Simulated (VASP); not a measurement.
# InAs (F-43m) in VASP: single point with PBE

Aim: the single point of InAs with PBE.

Everything below comes from runs of VASP 6.6.1. Logs are shortened: lines on timing, memory, paths and dates and some standing lists are left out, and cuts for length are marked.

## 1. The cell of the first run

Symmetry: F-43m, No. 216, cubic system. Conventional cell: a = 6.187 Å, b = 6.187 Å, c = 6.187 Å, α = 90.00°, β = 90.00°, γ = 90.00°. In (site symmetry -43m) has 4 As at 2.68 Å within 3.5 Å. As (site symmetry -43m) has 4 In at 2.68 Å within 3.5 Å.

## 2. Single point, PBE

Input file POSCAR:

```
InAs
1.0
    0.0000000000      3.0932871349      3.0932871349
    3.0932871349      0.0000000000      3.0932871349
    3.0932871349      3.0932871349      0.0000000000
In As
1 1
Direct
    0.0000000000      0.0000000000      0.0000000000
    0.2500000000      0.2500000000      0.2500000000
```

Input file INCAR.step1:

```
SYSTEM = InAs
ALGO = Normal
EDIFF = 1E-6
ENCUT = 400
GGA = PE
GGA_COMPAT = .FALSE.
ISIF = 2
ISMEAR = 0
LASPH = .TRUE.
LCHARG = .TRUE.
LORBIT = 11
LREAL = .FALSE.
LWAVE = .FALSE.
NBANDS = 16
NEDOS = 2001
NELM = 120
PREC = Accurate
SIGMA = 0.1
```

Input file KPOINTS.step1:

```
k-points
0
G
  12 12 12
  0 0 0
```

Input file INCAR.step2:

```
SYSTEM = InAs
ALGO = Normal
EDIFF = 1E-6
ENCUT = 400
GGA = PE
GGA_COMPAT = .FALSE.
ICHARG = 11
ISIF = 2
ISMEAR = -5
LASPH = .TRUE.
LCHARG = .FALSE.
LORBIT = 11
LREAL = .FALSE.
LWAVE = .FALSE.
NBANDS = 16
NEDOS = 2001
NELM = 120
PREC = Accurate
SIGMA = 0.1
```

Input file KPOINTS.step2:

```
k-points
0
G
  18 18 18
  0 0 0
```

Potentials or basis: VASP PAW PBE potentials, release 64 (In_d, As).

Launch:

```sh
> cat potpaw_PBE.64/In_d/POTCAR potpaw_PBE.64/As/POTCAR > POTCAR
> cp INCAR.step1 INCAR
> cp KPOINTS.step1 KPOINTS
> mpirun -np 1 vasp_std > vasp.out
> cp INCAR.step2 INCAR
> cp KPOINTS.step2 KPOINTS
> mpirun -np 1 vasp_std > vasp.out
```

OUTCAR:

```text
SYSTEM = InAs
   EDIFF = 1E-6
   ENCUT = 400
   GGA = PE
   ICHARG = 11
   ISIF = 2
   ISMEAR = -5
   LASPH = .TRUE.
   LORBIT = 11
   LREAL = .FALSE.
   NELM = 120
   PREC = Accurate

 ion  position               nearest neighbor table
   1  0.000  0.000  0.000-   2 2.68   2 2.68   2 2.68   2 2.68
   2  0.250  0.250  0.250-   1 2.68   1 2.68   1 2.68   1 2.68

  LATTYP: Found a face centered cubic cell.
 ALAT       =     6.1865742698

  Lattice vectors:

 A1 = (   0.0000000000,   3.0932871349,   3.0932871349)
 A2 = (   3.0932871349,   0.0000000000,   3.0932871349)
 A3 = (   3.0932871349,   3.0932871349,   0.0000000000)

Analysis of symmetry for initial positions (statically):
=====================================================================
 Subroutine PRICEL returns:
 Original cell was already a primitive cell.

 Routine SETGRP: Setting up the symmetry group for a
 face centered cubic supercell.

 Subroutine GETGRP returns: Found 24 space group operations
 (whereof 24 operations were pure point group operations)
 out of a pool of 48 trial point group operations.

The static configuration has the point symmetry T_d .

Analysis of symmetry for dynamics (positions and initial velocities):
=====================================================================
 Subroutine PRICEL returns:
 Original cell was already a primitive cell.

 Routine SETGRP: Setting up the symmetry group for a
 face centered cubic supercell.

 Subroutine GETGRP returns: Found 24 space group operations
 (whereof 24 operations were pure point group operations)
 out of a pool of 48 trial point group operations.

The dynamic configuration has the point symmetry T_d .

 Subroutine INISYM returns: Found 24 space group operations
 (whereof 24 operations are pure point group operations),
 and found     1 'primitive' translations

----------------------------------------------------------------------------------------

                                     Primitive cell

  volume of cell :      59.1958

  direct lattice vectors                    reciprocal lattice vectors
     0.000000000  3.093287135  3.093287135    -0.161640345  0.161640345  0.161640345
     3.093287135  0.000000000  3.093287135     0.161640345 -0.161640345  0.161640345
     3.093287135  3.093287135  0.000000000     0.161640345  0.161640345 -0.161640345

  length of vectors
     4.374568618  4.374568618  4.374568618     0.279969290  0.279969290  0.279969290

  position of ions in fractional coordinates (direct lattice)
     0.000000000  0.000000000  0.000000000
     0.250000000  0.250000000  0.250000000

  ion indices of the primitive-cell ions
   primitive index   ion index
                 1           1
                 2           2

----------------------------------------------------------------------------------------

 KPOINTS: k-points

Automatic generation of k-mesh.
 Grid dimensions read from file:
 generate k-points for:   18   18   18

 Generating k-lattice:

  Cartesian coordinates                     Fractional coordinates (reciprocal lattice)
    -0.008980019  0.008980019  0.008980019     0.055555556  0.000000000  0.000000000
     0.008980019 -0.008980019  0.008980019     0.000000000  0.055555556  0.000000000
     0.008980019  0.008980019 -0.008980019     0.000000000  0.000000000  0.055555556

  Length of vectors
     0.015553849  0.015553849  0.015553849

  Shift w.r.t. Gamma in fractional coordinates (k-lattice)
     0.000000000  0.000000000  0.000000000

 TETIRR: Found    806 inequivalent tetrahedra from    34992

 Subroutine IBZKPT returns following result:
 ===========================================

 Found    195 irreducible k-points:

 Following reciprocal coordinates:
            Coordinates               Weight
  0.000000  0.000000  0.000000      1.000000
  0.055556  0.000000  0.000000      8.000000
  0.111111  0.000000  0.000000      8.000000
  0.166667  0.000000  0.000000      8.000000
  0.222222  0.000000  0.000000      8.000000
  0.277778  0.000000  0.000000      8.000000
[... 16 lines left out ...]
 -0.277778  0.055556  0.000000     24.000000
 -0.222222  0.055556  0.000000     24.000000
 [... further k-points ...]
   k-points           NKPTS =    195   k-points in BZ     NKDIM =    195   number of bands    NBANDS=     16
   number of dos      NEDOS =   2001   number of ions     NIONS =      2
   total plane-waves  NPLWV =  27000
   dimension x,y,z NGX =    30 NGY =   30 NGZ =   30
   dimension x,y,z NGXF=    60 NGYF=   60 NGZF=   60
   ions per type =               1   1
   NGX,Y,Z   is equivalent  to a cutoff of  11.40, 11.40, 11.40 a.u.
   NGXF,Y,Z  is equivalent  to a cutoff of  22.80, 22.80, 22.80 a.u.
 SYSTEM =  InAs
   PREC   = accura    normal or accurate (medium, high low for compatibility)
   ISTART =      0    job   : 0-new  1-cont  2-samecut
   ICHARG =     11    charge: 1-file 2-atom 10-const
   ISPIN  =      1    spin polarized calculation?
   LNONCOLLINEAR =      F non collinear calculations
   LSORBIT =      F    spin-orbit coupling
   LASPH  =      T    aspherical Exc in radial PAW
   ENCUT  =  400.0 eV  29.40 Ry    5.42 a.u.   7.13  7.13  7.13*2*pi/ulx,y,z
   NELM   =    120;   NELMIN=  2; NELMDL=  0     # of ELM steps
   EDIFF  = 0.1E-05   stopping-criterion for ELM
   LREAL  =      F    real-space projection
   EDIFFG = 0.1E-04   stopping-criterion for IOM
   NSW    =      0    number of steps for IOM
   IBRION =     -1    ionic relax: 0-MD 1-quasi-New 2-CG
   NFREE  =      0    steps in history (QN), initial steepest desc. (CG)
   ISIF   =      2    stress and relaxation
   ISYM   =      2    0-nonsym 1-usesym 2-fastsym
   POTIM  = 0.5000    time-step for ionic-motion
   TEBEG  =    0.0;   TEEND  =   0.0 temperature during run
   PSTRESS=    0.0 pullay stress
   NELECT =      18.0000    total number of electrons
   NUPDOWN=      -1.0000    fix difference up-down
   EMIN   =  10.00;   EMAX   =-10.00  energy-range for DOS
   EFERMI =   0.00;   METHOD = LEGACY
   ISMEAR =    -5;   SIGMA  =   0.10  broadening in eV -4-tet -1-fermi 0-gaus
   EFERMI_NEDOS =   21; number of points for ismear=-14 and -15
   IALGO  =     38    algorithm
   IMIX   =      4    mixing-type and parameters
     AMIX     =   0.40;   BMIX     =  1.00
     AMIX_MAG =   1.60;   BMIX_MAG =  1.00
  volume/ion in A,a.u.               =      29.60       199.74
  Fermi-wavevector in a.u.,A,eV,Ry     =   1.100868  2.080340 16.489055  1.211911
  Thomas-Fermi vector in A             =   2.237287
   LORBIT       =     11    0 simple, 1 ext, 2 COOP (PROOUT), +10 PAW based schemes
   GGA     = PE    functional components
   LHFCALC =     F    Hartree Fock is set to
   AEXX    =    0.0000 exact exchange contribution
   IVDW    =     0    specifies the selected vdW correction
   LEPSILON=     F    determine dielectric tensor
   LRPA    =     F    only Hartree local field effects (RPA)
 non-spin polarized calculation
 Fermi weights with tetrahedron method with Bloechl corrections
  energy-cutoff  :      400.00
  volume of cell :       59.20
 maximum number of plane-waves:      1090
 NGX is ok and might be reduce to    30

 number of electron      18.0000004 magnetization

 Free energy of the ion-electron system (eV)
  ---------------------------------------------------
  ext. energy  EPLUGINS =         0.00000000
  ---------------------------------------------------
  free energy    TOTEN  =        -7.71976930 eV

  energy without entropy =       -7.71976930  energy(sigma->0) =       -7.71976930

 E-fermi :   3.8417     XC(G=0):  -8.7961

 val. band max:        3.8407728283   @ k =   0.0000   0.0000   0.0000
 cond. band min:       3.8407731488   @ k =   0.0000   0.0000   0.0000
 fundamental gap:      0.0000003205
 Fermi energy:         3.8417443915

 k-point     1 :       0.0000    0.0000    0.0000
  band No.  band energies     occupation
      1     -10.4266      2.00000
      2     -10.4266      2.00000
      3     -10.4266      2.00000
      4     -10.3252      2.00000
      5     -10.3252      2.00000
      6      -7.6006      2.00000
[... 8 lines left out ...]
     15      13.3458      0.00000
     16      13.3458      0.00000

 k-point     2 :       0.0556    0.0000    0.0000
  band No.  band energies     occupation
      1     -10.4296      2.00000
      2     -10.4256      2.00000
      3     -10.4256      2.00000
      4     -10.3252      2.00000
      5     -10.3252      2.00000
      6      -7.5721      2.00000
[... 8 lines left out ...]
     15      13.0412      0.00000
     16      13.0412      0.00000

 k-point     3 :       0.1111    0.0000    0.0000
  band No.  band energies     occupation
      1     -10.4383      2.00000
      2     -10.4229      2.00000
      3     -10.4229      2.00000
      4     -10.3252      2.00000
      5     -10.3252      2.00000
      6      -7.4879      2.00000
[... 8 lines left out ...]
     15      12.6306      0.00000
     16      12.6306      0.00000

 k-point     4 :       0.1667    0.0000    0.0000
  band No.  band energies     occupation
      1     -10.4512      2.00000
      2     -10.4189      2.00000
      3     -10.4189      2.00000
      4     -10.3251      2.00000
      5     -10.3251      2.00000
      6      -7.3524      2.00000
[... 8 lines left out ...]
     15      12.3496      0.00000
     16      12.3496      0.00000
[... 324 lines left out ...]
 k-point    22 :      -0.3333    0.0556    0.0000
  band No.  band energies     occupation
      1     -10.5032      2.00000
      2     -10.4050      2.00000
      3     -10.4038      2.00000
      4     -10.3235      2.00000
      5     -10.3205      2.00000
      6      -6.6504      2.00000
[... 8 lines left out ...]
     15      12.5363      0.00000
     16      13.4910      0.00000

 k-point    23 :      -0.2778    0.0556    0.0000
  band No.  band energies     occupation
      1     -10.4897      2.00000
      2     -10.4086      2.00000
      3     -10.4067      2.00000
      4     -10.3252      2.00000
      5     -10.3216      2.00000
      6      -6.8685      2.00000
[... 8 lines left out ...]
     15      12.1151      0.00000
     16      13.0534      0.00000

 k-point    24 :      -0.2222    0.0556    0.0000
  band No.  band energies     occupation
      1     -10.4744      2.00000
      2     -10.4131      2.00000
      3     -10.4105      2.00000
      4     -10.3262      2.00000
      5     -10.3227      2.00000
      6      -7.0836      2.00000
[... 8 lines left out ...]
     15      12.1634      0.00000
     16      12.8451      0.00000

 [... further k-points ...]
[... 5 lines left out ...]
  --------------------------------------------------------------------------------------
  -------------------------------------------------------------------------------------
  Total        0.0115216      0.0115216      0.0115216      0.0000000     -0.0000000     -0.0000000
  in kB        0.3118411      0.3118411      0.3118411      0.0000000     -0.0000000     -0.0000000
  external PRESSURE =       0.3118411 kB  Pullay stress =       0.0000000 kB

 VOLUME and BASIS-vectors are now :
 -----------------------------------------------------------------------------
  energy-cutoff  :      400.00
  volume of cell :       59.20
      direct lattice vectors                 reciprocal lattice vectors
     0.000000000  3.093287135  3.093287135    -0.161640345  0.161640345  0.161640345
     3.093287135  0.000000000  3.093287135     0.161640345 -0.161640345  0.161640345
     3.093287135  3.093287135  0.000000000     0.161640345  0.161640345 -0.161640345

 POSITION                                       TOTAL-FORCE (eV/Angst)
 -----------------------------------------------------------------------------------
      0.00000      0.00000      0.00000         0.000000      0.000000      0.000000
      1.54664      1.54664      1.54664        -0.000000     -0.000000     -0.000000
 -----------------------------------------------------------------------------------
    total drift:                                0.000000      0.000000      0.000000

  FREE ENERGIE OF THE ION-ELECTRON SYSTEM (eV)
  ---------------------------------------------------
  free  energy   TOTEN  =        -7.7197693004 eV

  energy  without entropy=       -7.7197693004  energy(sigma->0) =       -7.71976930

 total charge

# of ion       s       p       d       tot
------------------------------------------
    1        0.850   0.670   9.880  11.400
    2        1.226   1.526   0.019   2.771
--------------------------------------------------
tot          2.076   2.196   9.899  14.171
```

Wall time 2.8 min (1 thread of Intel Xeon (Emerald Rapids), shared host); peak memory 0.26 GiB.

Results:

```yaml
Valence_electrons_inside_the_program's_atomic_spheres: In 11.40; As 2.77
```

Caveat: spin-orbit coupling is left out, which moves the levels of the heavy elements.
